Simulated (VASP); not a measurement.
Set up this calculation in VASP 6.6.1, as the native input.

| Item | Value |
| --- | --- |
| Task | single point |
| Functional | PBE |
| Potentials or basis | VASP PAW PBE potentials, release 64 (O, Co, Pt) |
| Cutoff | 520 eV |
| k mesh | 12 × 12 × 1 |
| Occupations | gaussian, width 0.1 eV |
| Spin | no spin polarisation |
| Dipole correction | yes |
| Further INCAR settings | ALGO = Normal; EDIFF = 1e-06; NBANDS = 41 |

The structure of CoPtO2 lies in POSCAR:

```
CoPtO2
1.0
    2.8547899553      0.0000000000      0.0000000000
   -1.4273949777      2.4723206238      0.0000000000
    0.0000000000      0.0000000000     24.9130363141
O Co Pt
4 2 2
Direct
    0.0000000000      0.0000000000      0.3010472070
    0.6666666667      0.3333333333      0.3790312227
    0.6666666667      0.3333333333      0.5403229258
    0.3333333333      0.6666666667      0.6183069415
    0.3333333333      0.6666666667      0.3400392149
    0.0000000000      0.0000000000      0.5793149336
    0.6666666667      0.3333333333      0.4596770742
    0.3333333333      0.6666666667      0.6989527930
```

These files were run (other wordings do the same):

INCAR

```
PREC     = Accurate       # precision mode
ENCUT    = 520            # plane-wave cutoff, eV
EDIFF    = 1E-6           # SCF threshold, eV
ISMEAR   = 0              # smearing method
SIGMA    = 0.1            # smearing width, eV
LREAL    = F              # projectors in reciprocal space
LASPH    = T              # aspherical terms in the spheres
NELM     = 60             # most SCF steps
ALGO     = Normal         # electronic algorithm
ISIF     = 2              # what is computed and relaxed
LWAVE    = F              # write WAVECAR
LCHARG   = T              # write CHGCAR
LDIPOL   = T            
IDIPOL   = 3            
DIPOL    = 0.5 0.5 0.490
GGA      = PE             # functional
LELF     = T              # ELF
LVHAR    = T            
LVACPOTAV= T            
NBANDS   = 41             # bands
```

KPOINTS

```
Automatic mesh
0
Gamma
  12 12 1
```

Potentials or basis: VASP PAW PBE potentials, release 64 (O, Co, Pt).

Run with:

```sh
$ cat potpaw_PBE.64/O/POTCAR potpaw_PBE.64/Co/POTCAR potpaw_PBE.64/Pt/POTCAR > POTCAR
$ mpirun -np 1 vasp_std > vasp.out
```

It gave:

The largest force is 1.558 eV/Å and the band gap on the k mesh is zero (bands 31 and 32 overlap by 0.71 eV).

Caveat: spin-orbit coupling is left out, which moves the levels of the heavy elements; the run has no spin polarisation; semilocal functionals often make such compounds metallic where correlation or magnetic order opens a gap, which also shifts bond lengths.

Run time: 7.1 min on 1 thread of AMD EPYC 7R13, with other jobs on the host, peak memory 0.37 GiB.
